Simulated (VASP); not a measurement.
Here is a VASP 6.6.1 calculation.

INCAR

```
PREC = Accurate
ENCUT = 520
EDIFF = 1E-6
ISMEAR = 0
SIGMA = 0.15
LREAL = False
LASPH = True
NELM = 60
ALGO = Normal
ISIF = 2
LWAVE = False
LCHARG = False
GGA = PS
NBANDS = 24
```

KPOINTS

```
Automatic mesh
0
Gamma
  18 18 18
```

Contents of POSCAR:

```
CoPtO2
1.0
    1.4472443081      0.8355668909      6.0758393641
   -1.4472443081      0.8355668909      6.0758393641
    0.0000000000     -1.6711337818      6.0758393641
Co Pt O
1 1 2
Direct
    0.5000000000      0.5000000000      0.5000000000
    0.0000000000      0.0000000000      0.0000000000
    0.8877632707      0.8877632707      0.8877632707
    0.1122367293      0.1122367293      0.1122367293
```

Potentials or basis: VASP PAW PBE potentials, release 64 (Co, Pt, O).

The run is started by

```console
$ cat potpaw_PBE.64/Co/POTCAR potpaw_PBE.64/Pt/POTCAR potpaw_PBE.64/O/POTCAR > POTCAR
$ mpirun -np 1 vasp_std > vasp.out
```

Estimate the band gap on the k mesh.

zero (an odd number of electrons rules out a gap without spin polarisation).

Estimate the largest force.

0.147 eV/Å.

What does it give for the pressure?

-19.6 GPa.

Forces in eV/Å, atoms in the order of the input:
```
Co   0.000  0.000  0.000
Pt   0.000  0.000  0.000
O    0.000  0.000 -0.147
O    0.000  0.000  0.147
```

Caveat: the cell differs from its parent crystal (strain +0.030 along x and y, +0.030 along z); the stress differs along the axes, from -23 to -18 GPa; the PAW data sets were made with another functional, which shifts forces and pressure a little; spin-orbit coupling is left out, which moves the levels of the heavy elements; an odd number of electrons without spin polarisation forces a metal; a magnetic or distorted state may lie lower; the run has no spin polarisation; semilocal functionals often make such compounds metallic where correlation or magnetic order opens a gap, which also shifts bond lengths. Spin polarisation is off, so any magnetic state and its effect on volume and gap are missing.

The PBEsol single point behind this (4 atoms in its input) needed 18 min (wall time) on one MPI rank of Intel Xeon 6975P-C (Granite Rapids). The host was shared, so the time is rough.
